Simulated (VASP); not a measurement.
## Al2Cu: relaxation of cell and atoms with PBEsol

The system is Al2Cu.

```
Al Cu
1.0
     5.49791    0.46707   -0.18612
     0.46707    5.83013    0.03273
    -0.18612    0.03273    4.78432
Al Cu
6 3
Direct
  0.35082 0.17302 0.54240
  0.12063 0.58084 0.37470
  0.75639 0.38001 0.62466
  0.30669 0.78599 0.77048
  0.14324 0.24592 0.96940
  0.51948 0.97411 0.13842
  0.55746 0.45000 0.10221
  0.95693 0.01133 0.33303
  0.78809 0.80114 0.75808
```

| Property | Result |
| --- | --- |
| Program | VASP 6.6.1 |
| Task | relaxation of cell and atoms |
| Functional | PBEsol |
| Potentials or basis | VASP PAW PBE potentials, release 64 (Al, Cu) |
| Cutoff | 600 eV |
| k mesh | 3 × 2 × 3, shifted |
| Occupations | gaussian, width 0.1 eV |
| Spin | no spin polarisation |
| Dipole correction | no |
| Further INCAR settings | ALGO = Normal; EDIFF = 1e-07; ISYM = 0; IBRION = 2; EDIFFG = -0.04; NSW = 90; ISIF = 3 |

```yaml
Relaxed_volume: 14.69 Å³/atom
Relaxed_cell: a = 4.797 Å, b = 6.634 Å, c = 4.782 Å, α = 69.23°, β = 79.18°, γ = 68.61°
Space_group_after_relaxing_to_0.1_Å: P1 (No. 1)
Energy_gained_by_relaxing: 498.4 meV/atom
Ionic_steps: 85
Pressure_after_relaxing: 0.1 GPa
Largest_force_after_relaxing: 0.034 eV/Å
Band_gap_on_the_k_mesh: zero (an odd number of electrons rules out a gap without spin polarisation)
```

Forces in eV/Å, atoms in the order of the input:
```
Al  -0.012 -0.004  0.008
Al  -0.003 -0.015 -0.015
Al  -0.023 -0.020  0.016
Al  -0.026  0.008 -0.002
Al   0.017 -0.009 -0.017
Al   0.007 -0.002  0.006
Cu   0.021  0.018  0.001
Cu   0.003  0.018  0.002
Cu   0.015  0.006  0.002
```

Step by step:
| step | energy change (eV) | largest force (eV/Å) | pressure (GPa) | volume (Å³) |
| --- | --- | --- | --- | --- |
| 1 | 0.0000 | 2.4584 | -1.37 | 152.10 |
| 4 | -2.1793 | 1.7908 | 0.54 | 141.30 |
| 7 | -3.0903 | 0.7015 | -2.86 | 144.27 |
| 10 | -3.3732 | 1.3699 | -0.13 | 139.06 |
| 13 | -3.7188 | 0.7082 | 1.88 | 134.27 |
| 16 | -3.9106 | 0.3441 | 0.03 | 135.75 |
| 19 | -3.9717 | 0.3631 | 0.20 | 135.19 |
| 22 | -4.0411 | 0.2812 | 0.72 | 134.32 |
| 25 | -4.0554 | 0.2476 | 1.34 | 133.61 |
| 28 | -4.0784 | 0.1651 | -0.59 | 136.05 |
| 31 | -4.0954 | 0.1315 | 0.12 | 135.03 |
| 34 | -4.1073 | 0.1502 | -0.31 | 135.42 |
| 37 | -4.1621 | 0.3262 | 0.92 | 133.46 |
| 40 | -4.1766 | 0.4629 | 1.69 | 132.39 |
| 43 | -4.1859 | 0.5522 | 1.75 | 132.21 |
| 46 | -4.2294 | 0.4432 | 0.24 | 133.97 |
| 49 | -4.2949 | 0.2622 | -0.47 | 134.55 |
| 52 | -4.3534 | 0.3909 | 0.25 | 132.98 |
| 55 | -4.4005 | 0.1871 | -0.41 | 133.40 |
| 58 | -4.4253 | 0.1614 | 0.01 | 132.57 |
| 61 | -4.4405 | 0.1461 | 0.20 | 132.06 |
| 64 | -4.4499 | 0.0895 | 0.01 | 132.20 |
| 67 | -4.4561 | 0.0919 | 0.01 | 132.26 |
| 70 | -4.4621 | 0.0768 | 0.02 | 132.17 |
| 73 | -4.4679 | 0.1252 | 0.63 | 131.35 |
| 76 | -4.4766 | 0.1314 | -0.03 | 132.22 |
| 79 | -4.4813 | 0.0735 | 0.04 | 132.14 |
| 82 | -4.4836 | 0.0566 | 0.01 | 132.22 |
| 85 | -4.4854 | 0.0344 | 0.09 | 132.17 |

Final structure:
```cif
data_structure
_symmetry_space_group_name_H-M 'P 1'
_symmetry_Int_Tables_number 1
_cell_length_a 4.7966
_cell_length_b 6.6338
_cell_length_c 4.7817
_cell_angle_alpha 69.232
_cell_angle_beta 79.176
_cell_angle_gamma 68.610
_cell_volume 132.17
loop_
_atom_site_label
_atom_site_type_symbol
_atom_site_fract_x
_atom_site_fract_y
_atom_site_fract_z
_atom_site_occupancy
Al1 Al 0.43594 0.14631 0.55465 1
Al2 Al 0.16262 0.61441 0.39783 1
Al3 Al 0.79420 0.34453 0.64182 1
Al4 Al 0.13466 0.85083 0.79299 1
Al5 Al 0.16211 0.36563 0.01007 1
Al6 Al 0.55025 0.86264 0.16556 1
Cu1 Cu 0.60261 0.44136 0.12470 1
Cu2 Cu 0.93982 0.03557 0.22765 1
Cu3 Cu 0.71752 0.74108 0.69812 1
```

Levels at points of the mesh, in eV from the Fermi level:
| k point | band 23 | band 24 | band 25 | band 26 | band 27 | band 28 |
| --- | --- | --- | --- | --- | --- | --- |
| (0.00, 0.25, 0.00) | -2.11 | -1.77 | -1.10 | -0.78 | -0.29 | 1.17 |

It took 43 min on 1 thread of AMD EPYC 9R45 96-Core Processor (Zen 5), with other jobs on the host, peak memory 0.29 GiB.

Caveat: the k points lie up to 0.54 Å⁻¹ apart in the final cell, too coarse for converged energies and pressures of a metal; the PAW data sets were made with another functional, which shifts forces and pressure a little.
